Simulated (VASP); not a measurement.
# HfB2 (P6/mmm) in VASP: a series of runs

The runs below take HfB2 through single point, relaxation of cell and atoms, relaxation of shape and atoms at fixed volume, with PBE+D3(BJ).

Everything below comes from runs of VASP 6.6.1. Logs are shortened: lines on timing, memory, paths and dates and some standing lists are left out, and cuts for length are marked.

**1. The cell of the first run**

It takes space group P6/mmm (No. 191, hexagonal). The conventional cell has a = 3.122 Å, b = 3.122 Å, c = 3.456 Å, α = 90.00°, β = 90.00°, γ = 120.00°. Hf (site symmetry 6/mmm) has 12 B at 2.50 Å and 6 Hf at 3.12 Å within 3.3 Å. B (site symmetry -6m2) has 3 B at 1.80 Å within 2.4 Å.

**2. Single point, PBE+D3(BJ)**

INCAR reads:

```
SYSTEM = HfB2
ALGO = Normal
EDIFF = 1E-7
ENCUT = 520
GGA = PE
ISIF = 2
ISMEAR = 0
IVDW = 12
LASPH = .TRUE.
LCHARG = .TRUE.
LELF = .TRUE.
LREAL = .FALSE.
LVHAR = .TRUE.
LWAVE = .FALSE.
NBANDS = 15
NELM = 100
PREC = Accurate
SIGMA = 0.1
```

KPOINTS reads:

```
k-points
0
G
  15 15 12
  0 0 0
```

POSCAR reads:

```
HfB2
1.0
    3.1216932151      0.0000000000      0.0000000000
   -1.5608466076      2.7034656271      0.0000000000
    0.0000000000      0.0000000000      3.4561335506
Hf B
1 2
Direct
    0.0000000000      0.0000000000      0.0000000000
    0.3333333333      0.6666666667      0.5000000000
    0.6666666667      0.3333333333      0.5000000000
```

Potentials or basis: VASP PAW PBE potentials, release 64 (Hf_pv, B).

Run with:

```sh
$ cat potpaw_PBE.64/Hf_pv/POTCAR potpaw_PBE.64/B/POTCAR > POTCAR
$ mpirun -np 1 vasp_std > vasp.out
```

OUTCAR:

```text
SYSTEM = HfB2
   EDIFF = 1E-7
   ENCUT = 520
   GGA = PE
   ISIF = 2
   ISMEAR = 0
   IVDW = 12
   LASPH = .TRUE.
   LREAL = .FALSE.
   NELM = 100
   PREC = Accurate
 IVDW          = 12

 ion  position               nearest neighbor table
   1  0.000  0.000  0.000-   2 2.50   3 2.50   2 2.50   3 2.50   3 2.50   3 2.50   2 2.50   2 2.50
                             3 2.50   3 2.50   2 2.50   2 2.50
   2  0.333  0.667  0.500-   3 1.80   3 1.80   3 1.80   1 2.50   1 2.50   1 2.50   1 2.50   1 2.50
                             1 2.50
   3  0.667  0.333  0.500-   2 1.80   2 1.80   2 1.80   1 2.50   1 2.50   1 2.50   1 2.50   1 2.50
                             1 2.50

  LATTYP: Found a hexagonal cell.
 ALAT       =     3.1216932151
 C/A-ratio  =     1.1071342738

  Lattice vectors:

 A1 = (   3.1216932151,   0.0000000000,   0.0000000000)
 A2 = (  -1.5608466076,   2.7034656271,   0.0000000000)
 A3 = (   0.0000000000,   0.0000000000,   3.4561335506)

Analysis of symmetry for initial positions (statically):
=====================================================================
 Subroutine PRICEL returns:
 Original cell was already a primitive cell.

 Routine SETGRP: Setting up the symmetry group for a
 hexagonal supercell.

 Subroutine GETGRP returns: Found 24 space group operations
 (whereof 24 operations were pure point group operations)
 out of a pool of 24 trial point group operations.

The static configuration has the point symmetry D_6h.

Analysis of symmetry for dynamics (positions and initial velocities):
=====================================================================
 Subroutine PRICEL returns:
 Original cell was already a primitive cell.

 Routine SETGRP: Setting up the symmetry group for a
 hexagonal supercell.

 Subroutine GETGRP returns: Found 24 space group operations
 (whereof 24 operations were pure point group operations)
 out of a pool of 24 trial point group operations.

The dynamic configuration has the point symmetry D_6h.

 Subroutine INISYM returns: Found 24 space group operations
 (whereof 24 operations are pure point group operations),
 and found     1 'primitive' translations

----------------------------------------------------------------------------------------

                                     Primitive cell

  volume of cell :      29.1677

  direct lattice vectors                    reciprocal lattice vectors
     3.121693215  0.000000000  0.000000000     0.320338973  0.184947793  0.000000000
    -1.560846608  2.703465627  0.000000000     0.000000000  0.369895585  0.000000000
     0.000000000  0.000000000  3.456133551     0.000000000  0.000000000  0.289340671

  length of vectors
     3.121693215  3.121693215  3.456133551     0.369895585  0.369895585  0.289340671

  position of ions in fractional coordinates (direct lattice)
     0.000000000  0.000000000  0.000000000
     0.333333333  0.666666667  0.500000000
     0.666666667  0.333333333  0.500000000

  ion indices of the primitive-cell ions
   primitive index   ion index
                 1           1
                 2           2
                 3           3

----------------------------------------------------------------------------------------

 KPOINTS: k-points

Automatic generation of k-mesh.
 Grid dimensions read from file:
 generate k-points for:   15   15   12

 Generating k-lattice:

  Cartesian coordinates                     Fractional coordinates (reciprocal lattice)
     0.021355932  0.012329853  0.000000000     0.066666667 -0.000000000  0.000000000
     0.000000000  0.024659706  0.000000000     0.000000000  0.066666667  0.000000000
     0.000000000  0.000000000  0.024111723     0.000000000  0.000000000  0.083333333

  Length of vectors
     0.024659706  0.024659706  0.024111723

  Shift w.r.t. Gamma in fractional coordinates (k-lattice)
     0.000000000  0.000000000  0.000000000

 Subroutine IBZKPT returns following result:
 ===========================================

 Found    189 irreducible k-points:

 Following reciprocal coordinates:
            Coordinates               Weight
  0.000000  0.000000  0.000000      1.000000
  0.066667  0.000000  0.000000      6.000000
  0.133333  0.000000  0.000000      6.000000
  0.200000  0.000000  0.000000      6.000000
  0.266667  0.000000  0.000000      6.000000
  0.333333  0.000000  0.000000      6.000000
[... 16 lines left out ...]
  0.333333  0.200000  0.000000     12.000000
  0.400000  0.200000  0.000000      6.000000
 [... further k-points ...]
   k-points           NKPTS =    189   k-points in BZ     NKDIM =    189   number of bands    NBANDS=     15
   number of dos      NEDOS =    301   number of ions     NIONS =      3
   total plane-waves  NPLWV =  16128
   dimension x,y,z NGX =    24 NGY =   24 NGZ =   28
   dimension x,y,z NGXF=    48 NGYF=   48 NGZF=   56
   ions per type =               1   2
   NGX,Y,Z   is equivalent  to a cutoff of  12.78, 12.78, 13.47 a.u.
   NGXF,Y,Z  is equivalent  to a cutoff of  25.56, 25.56, 26.94 a.u.
 SYSTEM =  HfB2
   PREC   = accura    normal or accurate (medium, high low for compatibility)
   ISTART =      0    job   : 0-new  1-cont  2-samecut
   ICHARG =      2    charge: 1-file 2-atom 10-const
   ISPIN  =      1    spin polarized calculation?
   LNONCOLLINEAR =      F non collinear calculations
   LSORBIT =      F    spin-orbit coupling
   LASPH  =      T    aspherical Exc in radial PAW
   ENCUT  =  520.0 eV  38.22 Ry    6.18 a.u.   5.80  5.80  6.43*2*pi/ulx,y,z
   NELM   =    100;   NELMIN=  2; NELMDL= -5     # of ELM steps
   EDIFF  = 0.1E-06   stopping-criterion for ELM
   LREAL  =      F    real-space projection
   EDIFFG = 0.1E-05   stopping-criterion for IOM
   NSW    =      0    number of steps for IOM
   IBRION =     -1    ionic relax: 0-MD 1-quasi-New 2-CG
   NFREE  =      0    steps in history (QN), initial steepest desc. (CG)
   ISIF   =      2    stress and relaxation
   ISYM   =      2    0-nonsym 1-usesym 2-fastsym
   POTIM  = 0.5000    time-step for ionic-motion
   TEBEG  =    0.0;   TEEND  =   0.0 temperature during run
   PSTRESS=    0.0 pullay stress
   NELECT =      16.0000    total number of electrons
   NUPDOWN=      -1.0000    fix difference up-down
   EMIN   =  10.00;   EMAX   =-10.00  energy-range for DOS
   EFERMI =   0.00;   METHOD = LEGACY
   ISMEAR =     0;   SIGMA  =   0.10  broadening in eV -4-tet -1-fermi 0-gaus
   EFERMI_NEDOS =   21; number of points for ismear=-14 and -15
   IALGO  =     38    algorithm
   IMIX   =      4    mixing-type and parameters
     AMIX     =   0.40;   BMIX     =  1.00
     AMIX_MAG =   1.60;   BMIX_MAG =  1.00
  volume/ion in A,a.u.               =       9.72        65.61
  Fermi-wavevector in a.u.,A,eV,Ry     =   1.340132  2.532483 24.435440  1.795954
  Thomas-Fermi vector in A             =   2.468469
   LORBIT       =      0    0 simple, 1 ext, 2 COOP (PROOUT), +10 PAW based schemes
   GGA     = PE    functional components
   LHFCALC =     F    Hartree Fock is set to
   AEXX    =    0.0000 exact exchange contribution
   IVDW    =    12    specifies the selected vdW correction
   LEPSILON=     F    determine dielectric tensor
   LRPA    =     F    only Hartree local field effects (RPA)
 non-spin polarized calculation
 Gauss-broadening in eV      SIGMA  =   0.10
  energy-cutoff  :      520.00
  volume of cell :       29.17
 maximum number of plane-waves:       798
 NGX is ok and might be reduce to    24

 number of electron      15.9999999 magnetization

 Free energy of the ion-electron system (eV)
  ---------------------------------------------------
  ext. energy  EPLUGINS =         0.00000000
  ---------------------------------------------------
  free energy    TOTEN  =       -26.38942485 eV

  energy without entropy =      -26.38830516  energy(sigma->0) =      -26.38886501

 E-fermi :   7.8462     XC(G=0): -12.6844

 val. band max:        7.8083568118   @ k =   0.4000   0.1333   0.0000
 cond. band min:       7.8552816926   @ k =   0.0667   0.0667   0.4167
 fundamental gap:      0.0469248808
 Fermi energy:         7.8462128329

 k-point     1 :       0.0000    0.0000    0.0000
  band No.  band energies     occupation
      1     -22.7562      2.00000
      2     -22.2350      2.00000
      3     -22.2350      2.00000
      4      -6.0425      2.00000
      5       4.7730      2.00000
      6       4.8736      2.00000
      7       4.8736      2.00000
      8       5.0511      2.00000
      9      11.9378      0.00000
     10      11.9378      0.00000
     11      12.5898      0.00000
     12      12.5898      0.00000
     13      12.8805      0.00000
     14      12.8805      0.00000
     15      12.9338      0.00000

 k-point     2 :       0.0667    0.0000    0.0000
  band No.  band energies     occupation
      1     -22.7501      2.00000
      2     -22.2726      2.00000
      3     -22.2433      2.00000
      4      -5.9442      2.00000
      5       4.5937      2.00000
      6       4.8701      2.00000
      7       4.8731      2.00000
      8       4.9620      2.00000
      9      11.6973      0.00000
     10      11.8674      0.00000
     11      12.0052      0.00000
     12      12.0686      0.00000
     13      13.2494      0.00000
     14      13.6013      0.00000
     15      13.7488      0.00000
[... 365 lines left out ...]
      3     -22.5854      2.00000
      4      -2.1012      2.00000
      5      -0.2229      2.00000
      6       1.7945      2.00000
      7       4.1498      2.00000
      8       6.9674      2.00000
      9       7.6128      1.99904
     10      10.1408      0.00000
     11      13.2638      0.00000
     12      14.8739      0.00000
     13      16.3778      0.00000
     14      17.7870      0.00000
     15      18.1138      0.00000

 k-point    24 :       0.4000    0.2000    0.0000
  band No.  band energies     occupation
      1     -22.9488      2.00000
      2     -22.6042      2.00000
      3     -22.6023      2.00000
      4      -1.3524      2.00000
      5      -0.9881      2.00000
      6       1.6860      2.00000
      7       4.1929      2.00000
      8       6.7442      2.00000
      9       7.5708      1.99990
     10      10.8554      0.00000
     11      12.5400      0.00000
     12      14.8415      0.00000
     13      16.9204      0.00000
     14      18.0732      0.00000
     15      18.4667      0.00000

 [... further k-points ...]

------------------------ aborting loop because EDIFF is reached ----------------------------------------

 Edisp (eV)   -1.10594

 E8    (eV) :    -0.4978

  FORCE on cell =-STRESS in cart. coord.  units (eV):
  Direction    XX          YY          ZZ          XY          YZ          ZX
  --------------------------------------------------------------------------------------
  -------------------------------------------------------------------------------------
  Total      -0.07971    -0.07971    -0.01093     0.00000    -0.00000     0.00000
  in kB      -4.37825    -4.37825    -0.60058     0.00000    -0.00000     0.00000
  external pressure =       -3.12 kB  Pullay stress =        0.00 kB

 VOLUME and BASIS-vectors are now :
 -----------------------------------------------------------------------------
  energy-cutoff  :      520.00
  volume of cell :       29.17
      direct lattice vectors                 reciprocal lattice vectors
     3.121693215  0.000000000  0.000000000     0.320338973  0.184947793  0.000000000
    -1.560846608  2.703465627  0.000000000     0.000000000  0.369895585  0.000000000
     0.000000000  0.000000000  3.456133551     0.000000000  0.000000000  0.289340671

 POSITION                                       TOTAL-FORCE (eV/Angst)
 -----------------------------------------------------------------------------------
      0.00000      0.00000      0.00000         0.000000      0.000000      0.000000
     -0.00000      1.80231      1.72807         0.000000     -0.000000      0.000000
      1.56085      0.90116      1.72807        -0.000000      0.000000      0.000000
 -----------------------------------------------------------------------------------
    total drift:                               -0.000000      0.000000      0.000000

  FREE ENERGIE OF THE ION-ELECTRON SYSTEM (eV)
  ---------------------------------------------------
  free  energy   TOTEN  =       -27.4953641867 eV

  energy  without entropy=      -27.4942444912  energy(sigma->0) =      -27.49480434
```

It took 34 s on 1 thread of Intel Xeon 6975P-C (Granite Rapids), shared host; peak memory 0.22 GiB.

What came out:

- Free energy: -27.4954 eV
- Pressure: -0.3 GPa
- Band gap on the k mesh: zero (bands 8 and 9 overlap by 1.05 eV)
- Dispersion energy per atom: -0.369 eV

Stress tensor (GPa, compression positive):
```
-0.44  0.00  0.00
 0.00 -0.44  0.00
 0.00  0.00 -0.06
```

Levels at points of the mesh, in eV from the Fermi level:
| k point | band 5 | band 6 | band 7 | band 8 | band 9 | band 10 | band 11 | band 12 |
| --- | --- | --- | --- | --- | --- | --- | --- | --- |
| (0.00, 0.00, 0.00) | -3.07 | -2.97 | -2.97 | -2.80 | 4.09 | 4.09 | 4.74 | 4.74 |
| (0.00, 0.00, 0.50) | -8.47 | -1.24 | -1.24 | 0.28 | 0.28 | 0.99 | 0.99 | 2.27 |

Caveat: spin-orbit coupling is left out, which moves the levels of the heavy elements.

(Continued in part 2 of 3.)

The gap in the log of VASP goes by the Fermi energy; the results here count the filled bands.